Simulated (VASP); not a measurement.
# Na (Fm-3m) in VASP: notebook

Na is run at these levels: PBEsol; tasks: single point, relaxation of cell and atoms.

Program: VASP 6.6.1. These are calculated values, not measurements. Logs are shortened: lines on timing, memory, paths and dates and some standing lists are left out, and cuts for length are marked.

### Step 1. The cell of the first run

It takes space group Fm-3m (No. 225, cubic). The conventional cell has a = 3.206 Å, b = 3.206 Å, c = 3.206 Å, α = 90.00°, β = 90.00°, γ = 90.00°. Within 3.0 Å of Na (site symmetry m-3m) lie 12 Na at 2.27 Å.

This isn't the form of Na at room conditions, which is bcc.

### Step 2. Single point, PBEsol

Input file INCAR:

```
PREC = Accurate ; ENCUT = 500
EDIFF = 1E-6 ; ISMEAR = 0
SIGMA = 0.1 ; LREAL = False
LASPH = True ; NELM = 120
ALGO = Normal ; ISIF = 2
LWAVE = False ; LCHARG = False
GGA = PS ; NBANDS = 10
GGA_COMPAT = False
```

Input file KPOINTS:

```
Automatic mesh
0
Gamma
  22 22 22
```

Input file POSCAR:

```
Na
1.0
    0.0000000000      1.6030001685      1.6030001685
    1.6030001685      0.0000000000      1.6030001685
    1.6030001685      1.6030001685      0.0000000000
Na
1
Direct
    0.0000000000      0.0000000000      0.0000000000
```

Potentials or basis: VASP PAW PBE potentials, release 64 (Na_pv).

Started as:

```
$ cat potpaw_PBE.64/Na_pv/POTCAR > POTCAR
$ mpirun -np 1 vasp_std > vasp.out
```

OUTCAR:

```text
PREC = Accurate
   ENCUT = 500
   EDIFF = 1E-6
   ISMEAR = 0
   LREAL = False
   LASPH = True
   NELM = 120
   ISIF = 2
   GGA = PS

 ion  position               nearest neighbor table
   1  0.000  0.000  0.000-

  LATTYP: Found a face centered cubic cell.
 ALAT       =     3.2060003370

  Lattice vectors:

 A1 = (   0.0000000000,   1.6030001685,   1.6030001685)
 A2 = (   1.6030001685,   0.0000000000,   1.6030001685)
 A3 = (   1.6030001685,   1.6030001685,   0.0000000000)

Analysis of symmetry for initial positions (statically):
=====================================================================
 Subroutine PRICEL returns:
 Original cell was already a primitive cell.

 Routine SETGRP: Setting up the symmetry group for a
 face centered cubic supercell.

 Subroutine GETGRP returns: Found 48 space group operations
 (whereof 48 operations were pure point group operations)
 out of a pool of 48 trial point group operations.

The static configuration has the point symmetry O_h .

Analysis of symmetry for dynamics (positions and initial velocities):
=====================================================================
 Subroutine PRICEL returns:
 Original cell was already a primitive cell.

 Routine SETGRP: Setting up the symmetry group for a
 face centered cubic supercell.

 Subroutine GETGRP returns: Found 48 space group operations
 (whereof 48 operations were pure point group operations)
 out of a pool of 48 trial point group operations.

The dynamic configuration has the point symmetry O_h .

 Subroutine INISYM returns: Found 48 space group operations
 (whereof 48 operations are pure point group operations),
 and found     1 'primitive' translations

----------------------------------------------------------------------------------------

                                     Primitive cell

  volume of cell :       8.2382

  direct lattice vectors                    reciprocal lattice vectors
     0.000000000  1.603000168  1.603000168    -0.311915126  0.311915126  0.311915126
     1.603000168  0.000000000  1.603000168     0.311915126 -0.311915126  0.311915126
     1.603000168  1.603000168  0.000000000     0.311915126  0.311915126 -0.311915126

  length of vectors
     2.266984579  2.266984579  2.266984579     0.540252846  0.540252846  0.540252846

  position of ions in fractional coordinates (direct lattice)
     0.000000000  0.000000000  0.000000000

  ion indices of the primitive-cell ions
   primitive index   ion index
                 1           1

----------------------------------------------------------------------------------------

 KPOINTS: Automatic mesh

Automatic generation of k-mesh.
 Grid dimensions read from file:
 generate k-points for:   22   22   22

 Generating k-lattice:

  Cartesian coordinates                     Fractional coordinates (reciprocal lattice)
    -0.014177960  0.014177960  0.014177960     0.045454545  0.000000000  0.000000000
     0.014177960 -0.014177960  0.014177960     0.000000000  0.045454545  0.000000000
     0.014177960  0.014177960 -0.014177960     0.000000000  0.000000000  0.045454545

  Length of vectors
     0.024556948  0.024556948  0.024556948

  Shift w.r.t. Gamma in fractional coordinates (k-lattice)
     0.000000000  0.000000000  0.000000000

 Subroutine IBZKPT returns following result:
 ===========================================

 Found    328 irreducible k-points:

 Following reciprocal coordinates:
            Coordinates               Weight
  0.000000  0.000000  0.000000      1.000000
  0.045455  0.000000  0.000000      8.000000
  0.090909  0.000000  0.000000      8.000000
  0.136364  0.000000  0.000000      8.000000
  0.181818  0.000000  0.000000      8.000000
  0.227273  0.000000  0.000000      8.000000
[... 16 lines left out ...]
  0.500000  0.045455  0.000000     24.000000
 -0.454545  0.045455  0.000000     24.000000
 [... further k-points ...]
   k-points           NKPTS =    328   k-points in BZ     NKDIM =    328   number of bands    NBANDS=     10
   number of dos      NEDOS =    301   number of ions     NIONS =      1
   total plane-waves  NPLWV =   5832
   dimension x,y,z NGX =    18 NGY =   18 NGZ =   18
   dimension x,y,z NGXF=    36 NGYF=   36 NGZF=   36
   ions per type =               1
   NGX,Y,Z   is equivalent  to a cutoff of  13.20, 13.20, 13.20 a.u.
   NGXF,Y,Z  is equivalent  to a cutoff of  26.40, 26.40, 26.40 a.u.
 SYSTEM =  unknown system
   PREC   = accura    normal or accurate (medium, high low for compatibility)
   ISTART =      0    job   : 0-new  1-cont  2-samecut
   ICHARG =      2    charge: 1-file 2-atom 10-const
   ISPIN  =      1    spin polarized calculation?
   LNONCOLLINEAR =      F non collinear calculations
   LSORBIT =      F    spin-orbit coupling
   LASPH  =      T    aspherical Exc in radial PAW
   ENCUT  =  500.0 eV  36.75 Ry    6.06 a.u.   4.13  4.13  4.13*2*pi/ulx,y,z
   NELM   =    120;   NELMIN=  2; NELMDL= -5     # of ELM steps
   EDIFF  = 0.1E-05   stopping-criterion for ELM
   LREAL  =      F    real-space projection
   EDIFFG = 0.1E-04   stopping-criterion for IOM
   NSW    =      0    number of steps for IOM
   IBRION =     -1    ionic relax: 0-MD 1-quasi-New 2-CG
   NFREE  =      0    steps in history (QN), initial steepest desc. (CG)
   ISIF   =      2    stress and relaxation
   ISYM   =      2    0-nonsym 1-usesym 2-fastsym
   POTIM  = 0.5000    time-step for ionic-motion
   TEBEG  =    0.0;   TEEND  =   0.0 temperature during run
   PSTRESS=    0.0 pullay stress
   NELECT =       7.0000    total number of electrons
   NUPDOWN=      -1.0000    fix difference up-down
   EMIN   =  10.00;   EMAX   =-10.00  energy-range for DOS
   EFERMI =   0.00;   METHOD = LEGACY
   ISMEAR =     0;   SIGMA  =   0.10  broadening in eV -4-tet -1-fermi 0-gaus
   EFERMI_NEDOS =   21; number of points for ismear=-14 and -15
   IALGO  =     38    algorithm
   IMIX   =      4    mixing-type and parameters
     AMIX     =   0.40;   BMIX     =  1.00
     AMIX_MAG =   1.60;   BMIX_MAG =  1.00
  volume/ion in A,a.u.               =       8.24        55.59
  Fermi-wavevector in a.u.,A,eV,Ry     =   1.550591  2.930192 32.712932  2.404333
  Thomas-Fermi vector in A             =   2.655232
   LORBIT       =      0    0 simple, 1 ext, 2 COOP (PROOUT), +10 PAW based schemes
   GGA     = PS    functional components
   LHFCALC =     F    Hartree Fock is set to
   AEXX    =    0.0000 exact exchange contribution
   IVDW    =     0    specifies the selected vdW correction
   LEPSILON=     F    determine dielectric tensor
   LRPA    =     F    only Hartree local field effects (RPA)
 non-spin polarized calculation
 Gauss-broadening in eV      SIGMA  =   0.10
  energy-cutoff  :      500.00
  volume of cell :        8.24
 maximum number of plane-waves:       222
 NGX is ok and might be reduce to    18

 number of electron       6.9999998 magnetization

 Free energy of the ion-electron system (eV)
  ---------------------------------------------------
  ext. energy  EPLUGINS =         0.00000000
  ---------------------------------------------------
  free energy    TOTEN  =         3.61230973 eV

  energy without entropy =        3.61361080  energy(sigma->0) =        3.61296027

 E-fermi :  11.7444     XC(G=0): -12.4250

 val. band max:       11.6949647694   @ k =  -0.3182   0.2273   0.0000
 cond. band min:      11.7463549136   @ k =  -0.4091   0.0909   0.0000
 fundamental gap:      0.0513901443
 Fermi energy:        11.7443614999

 k-point     1 :       0.0000    0.0000    0.0000
  band No.  band energies     occupation
      1     -15.6203      2.00000
      2     -15.6203      2.00000
      3     -15.6203      2.00000
      4       3.5226      2.00000
      5      33.9502      0.00000
      6      33.9502      0.00000
      7      33.9502      0.00000
      8      37.3794      0.00000
      9      41.8793      0.00000
     10      43.9478      0.00000

 k-point     2 :       0.0455    0.0000    0.0000
  band No.  band energies     occupation
      1     -15.6801      2.00000
      2     -15.6254      2.00000
      3     -15.6254      2.00000
      4       3.6384      2.00000
      5      32.6640      0.00000
      6      33.9601      0.00000
      7      33.9601      0.00000
      8      38.4979      0.00000
      9      41.8767      0.00000
     10      43.2524      0.00000

 k-point     3 :       0.0909    0.0000    0.0000
  band No.  band energies     occupation
      1     -15.8521      2.00000
      2     -15.6402      2.00000
      3     -15.6402      2.00000
      4       3.9787      2.00000
      5      30.4695      0.00000
      6      33.9681      0.00000
      7      33.9681      0.00000
      8      39.5971      0.00000
      9      42.1203      0.00000
     10      42.1778      0.00000

 k-point     4 :       0.1364    0.0000    0.0000
  band No.  band energies     occupation
      1     -16.1162      2.00000
      2     -15.6635      2.00000
      3     -15.6635      2.00000
      4       4.5247      2.00000
      5      28.1917      0.00000
      6      33.9152      0.00000
      7      33.9152      0.00000
      8      39.1225      0.00000
      9      41.3212      0.00000
     10      41.3212      0.00000
[... 222 lines left out ...]
 k-point    22 :       0.4545    0.0455    0.0000
  band No.  band energies     occupation
      1     -18.0802      2.00000
      2     -15.8822      2.00000
      3     -15.8768      2.00000
      4      11.5809      1.97924
      5      15.5284      0.00000
      6      30.3956      0.00000
      7      31.3988      0.00000
      8      36.5168      0.00000
      9      41.8435      0.00000
     10      42.4175      0.00000

 k-point    23 :       0.5000    0.0455    0.0000
  band No.  band energies     occupation
      1     -18.1547      2.00000
      2     -15.8992      2.00000
      3     -15.8766      2.00000
      4      12.8363      0.00000
      5      14.1418      0.00000
      6      30.2272      0.00000
      7      31.3503      0.00000
      8      36.4279      0.00000
      9      41.8506      0.00000
     10      42.8854      0.00000

 k-point    24 :      -0.4545    0.0455    0.0000
  band No.  band energies     occupation
      1     -18.1395      2.00000
      2     -15.9062      2.00000
      3     -15.8664      2.00000
      4      12.4445      0.00000
      5      14.5605      0.00000
      6      30.1902      0.00000
      7      31.4449      0.00000
      8      36.4358      0.00000
      9      41.8536      0.00000
     10      43.1227      0.00000

 [... further k-points ...]

------------------------ aborting loop because EDIFF is reached ----------------------------------------

  FORCE on cell =-STRESS in cart. coord.  units (eV):
  Direction    XX          YY          ZZ          XY          YZ          ZX
  --------------------------------------------------------------------------------------
  -------------------------------------------------------------------------------------
  Total       10.3700747     10.3700747     10.3700747      0.0000000     -0.0000000      0.0000000
  in kB     2016.7950583   2016.7950583   2016.7950583      0.0000000     -0.0000000      0.0000000
  external PRESSURE =    2016.7950583 kB  Pullay stress =       0.0000000 kB

 VOLUME and BASIS-vectors are now :
 -----------------------------------------------------------------------------
  energy-cutoff  :      500.00
  volume of cell :        8.24
      direct lattice vectors                 reciprocal lattice vectors
     0.000000000  1.603000168  1.603000168    -0.311915126  0.311915126  0.311915126
     1.603000168  0.000000000  1.603000168     0.311915126 -0.311915126  0.311915126
     1.603000168  1.603000168  0.000000000     0.311915126  0.311915126 -0.311915126

 POSITION                                       TOTAL-FORCE (eV/Angst)
 -----------------------------------------------------------------------------------
      0.00000      0.00000      0.00000        -0.000000      0.000000      0.000000
 -----------------------------------------------------------------------------------
    total drift:                                0.000000     -0.000000     -0.000000

  FREE ENERGIE OF THE ION-ELECTRON SYSTEM (eV)
  ---------------------------------------------------
  free  energy   TOTEN  =         3.6123097347 eV

  energy  without entropy=        3.6136108023  energy(sigma->0) =        3.61296027
```

Run time: 23 s. Hardware: 1 thread of Intel Xeon (Emerald Rapids), shared host; peak memory 0.13 GiB.

Results:

```yaml
Free_energy: 3.6123 eV
Pressure: 201.7 GPa
Band_gap_on_the_k_mesh: zero (an odd number of electrons rules out a gap without spin polarisation)
```

Caveat: the cell stands under pressure; the PAW data sets were made with another functional, which shifts forces and pressure a little.

### Step 3. Single point, PBEsol

Input file INCAR:

```
PREC = Accurate
ENCUT = 500
EDIFF = 1E-6
ISMEAR = 0
SIGMA = 0.1
LREAL = F
LASPH = T
NELM = 120
ALGO = Normal
ISIF = 2
LWAVE = F
LCHARG = F
GGA = PS
NBANDS = 10
GGA_COMPAT = F
```

Input file KPOINTS:

```
Automatic mesh
0
Gamma
  14 14 14
```

Input file POSCAR:

```
Na
1.0
    0.0000000000      1.6030550204      1.6030550204
    1.6030550204      0.0000000000      1.6030550204
    1.6030550204      1.6030550204      0.0000000000
Na
1
Direct
    0.0000000000      0.0000000000      0.0000000000
```

Potentials or basis: VASP PAW PBE potentials, release 64 (Na_pv).

Started as:

```
$ cat potpaw_PBE.64/Na_pv/POTCAR > POTCAR
$ mpirun -np 1 vasp_std > vasp.out
```

OUTCAR:

```text
PREC = Accurate
   ENCUT = 500
   EDIFF = 1E-6
   ISMEAR = 0
   LREAL = F
   LASPH = T
   NELM = 120
   ISIF = 2
   GGA = PS

 ion  position               nearest neighbor table
   1  0.000  0.000  0.000-

  LATTYP: Found a face centered cubic cell.
 ALAT       =     3.2061100408

  Lattice vectors:

 A1 = (   0.0000000000,   1.6030550204,   1.6030550204)
 A2 = (   1.6030550204,   0.0000000000,   1.6030550204)
 A3 = (   1.6030550204,   1.6030550204,   0.0000000000)

Analysis of symmetry for initial positions (statically):
=====================================================================
 Subroutine PRICEL returns:
 Original cell was already a primitive cell.

 Routine SETGRP: Setting up the symmetry group for a
 face centered cubic supercell.

 Subroutine GETGRP returns: Found 48 space group operations
 (whereof 48 operations were pure point group operations)
 out of a pool of 48 trial point group operations.

The static configuration has the point symmetry O_h .

Analysis of symmetry for dynamics (positions and initial velocities):
[... 163 lines left out ...]
 Fermi energy:        11.6471536745

 k-point     1 :       0.0000    0.0000    0.0000
  band No.  band energies     occupation
      1     -15.6195      2.00000
      2     -15.6195      2.00000
      3     -15.6195      2.00000
      4       3.5215      2.00000
      5      33.9478      0.00000
      6      33.9478      0.00000
      7      33.9478      0.00000
      8      37.3764      0.00000
      9      41.8800      0.00000
     10      43.9446      0.00000
[... 287 lines left out ...]
 k-point    24 :       0.2857    0.1429    0.0000
  band No.  band energies     occupation
      1     -16.9603      2.00000
      2     -15.8992      2.00000
      3     -15.8852      2.00000
      4       7.1292      2.00000
      5      23.4279      0.00000
      6      28.8521      0.00000
      7      31.8916      0.00000
      8      35.0911      0.00000
      9      41.8719      0.00000
     10      44.3613      0.00000

 [... further k-points ...]

------------------------ aborting loop because EDIFF is reached ----------------------------------------

  FORCE on cell =-STRESS in cart. coord.  units (eV):
  Direction    XX          YY          ZZ          XY          YZ          ZX
  --------------------------------------------------------------------------------------
  -------------------------------------------------------------------------------------
  Total       10.3753194     10.3753194     10.3753194      0.0000000      0.0000000      0.0000000
  in kB     2017.6079299   2017.6079299   2017.6079299      0.0000000      0.0000000      0.0000000
  external PRESSURE =    2017.6079299 kB  Pullay stress =       0.0000000 kB

 VOLUME and BASIS-vectors are now :
 -----------------------------------------------------------------------------
  energy-cutoff  :      500.00
  volume of cell :        8.24
      direct lattice vectors                 reciprocal lattice vectors
     0.000000000  1.603055020  1.603055020    -0.311904453  0.311904453  0.311904453
     1.603055020  0.000000000  1.603055020     0.311904453 -0.311904453  0.311904453
     1.603055020  1.603055020  0.000000000     0.311904453  0.311904453 -0.311904453

 POSITION                                       TOTAL-FORCE (eV/Angst)
 -----------------------------------------------------------------------------------
      0.00000      0.00000      0.00000         0.000000     -0.000000     -0.000000
 -----------------------------------------------------------------------------------
    total drift:                                0.000000     -0.000000     -0.000000

  FREE ENERGIE OF THE ION-ELECTRON SYSTEM (eV)
  ---------------------------------------------------
  free  energy   TOTEN  =         3.6103726461 eV

  energy  without entropy=        3.6128409715  energy(sigma->0) =        3.61160681
```

OSZICAR:

```text
N       E                     dE             d eps       ncg     rms          rms(c)
DAV:   1     0.357706085934E+02    0.35771E+02   -0.41753E+03  2190   0.941E+02
DAV:   2     0.394522000941E+01   -0.31825E+02   -0.31380E+02  2186   0.187E+02
DAV:   3     0.356164776786E+01   -0.38357E+00   -0.38325E+00  2548   0.211E+01
DAV:   4     0.356114068899E+01   -0.50708E-03   -0.50706E-03  2474   0.685E-01
DAV:   5     0.356113979548E+01   -0.89351E-06   -0.89261E-06  2366   0.261E-02    0.129E+00
DAV:   6     0.358694633985E+01    0.25807E-01   -0.80794E-04  2344   0.436E-01    0.815E-01
DAV:   7     0.361035614977E+01    0.23410E-01   -0.25936E-03  2328   0.572E-01    0.302E-02
DAV:   8     0.361037295566E+01    0.16806E-04   -0.34317E-05  2366   0.586E-02    0.137E-02
DAV:   9     0.361037264610E+01   -0.30956E-06   -0.82122E-07  2306   0.122E-02
   1 F= 0.36103726E+01 E0= 0.36116068E+01  d E =-.246833E-02
```

Run time: 6.9 s. Hardware: 1 thread of Intel Xeon (Emerald Rapids), shared host; peak memory 0.12 GiB.

Results:

| Property | Result |
| --- | --- |
| Free energy | 3.6104 eV |
| Pressure | 201.8 GPa |
| Band gap on the k mesh | zero (an odd number of electrons rules out a gap without spin polarisation) |

Caveat: the cell stands under pressure; the PAW data sets were made with another functional, which shifts forces and pressure a little.

### Step 4. Single point, PBEsol

This run uses another cell than the first one, of 7.07 Å³/atom.

Input file INCAR:

```
SYSTEM = Na
PREC     = Accurate       ! precision mode
ENCUT    = 500            ! plane-wave cutoff, eV
EDIFF    = 1E-6           ! SCF threshold, eV
ISMEAR   = 0              ! smearing method
SIGMA    = 0.1            ! smearing width, eV
LREAL    = .False.        ! projectors in reciprocal space
LASPH    = .True.         ! aspherical terms in the spheres
NELM     = 120            ! most SCF steps
ALGO     = Normal         ! electronic algorithm
ISIF     = 2              ! what is computed and relaxed
LWAVE    = .False.        ! write WAVECAR
LCHARG   = .False.        ! write CHGCAR
GGA      = PS             ! functional
NBANDS   = 10             ! bands
GGA_COMPAT= .False.
```

Input file KPOINTS:

```
Automatic mesh
0
Gamma
  22 22 22
  0 0 0
```

Input file POSCAR:

```
Na
1.0
    0.0000000000      1.5234559681      1.5234559681
    1.5234559681      0.0000000000      1.5234559681
    1.5234559681      1.5234559681      0.0000000000
Na
1
Direct
    0.0000000000      0.0000000000      0.0000000000
```

Started as:

```
$ cat potpaw_PBE.64/Na_pv/POTCAR > POTCAR
$ mpirun -np 1 vasp_std > vasp.out
```

It took 13 s on 1 thread of Intel Xeon 8481C, shared host; peak memory 0.12 GiB.

It converged, with:

```yaml
Free_energy: 5.4175 eV
Pressure: 303.0 GPa
Band_gap_on_the_k_mesh: zero (an odd number of electrons rules out a gap without spin polarisation)
```

Levels at points of the mesh, in eV from the Fermi level:
| k point | band 2 | band 3 | band 4 | band 5 | band 6 | band 7 |
| --- | --- | --- | --- | --- | --- | --- |
| (0.00, 0.00, 0.00) | -28.39 | -28.39 | -8.76 | 23.31 | 23.31 | 23.31 |
| (0.50, 0.00, 0.00) | -28.72 | -28.72 | 1.51 | 2.00 | 20.46 | 20.46 |
| (0.50, 0.50, 0.00) | -29.42 | -29.42 | 1.28 | 5.91 | 8.95 | 20.95 |

Caveat: the cell stands under pressure; the PAW data sets were made with another functional, which shifts forces and pressure a little.

(Part 1 of 2 ends here.)

The gap in the log of VASP goes by the Fermi energy; the results here count the filled bands.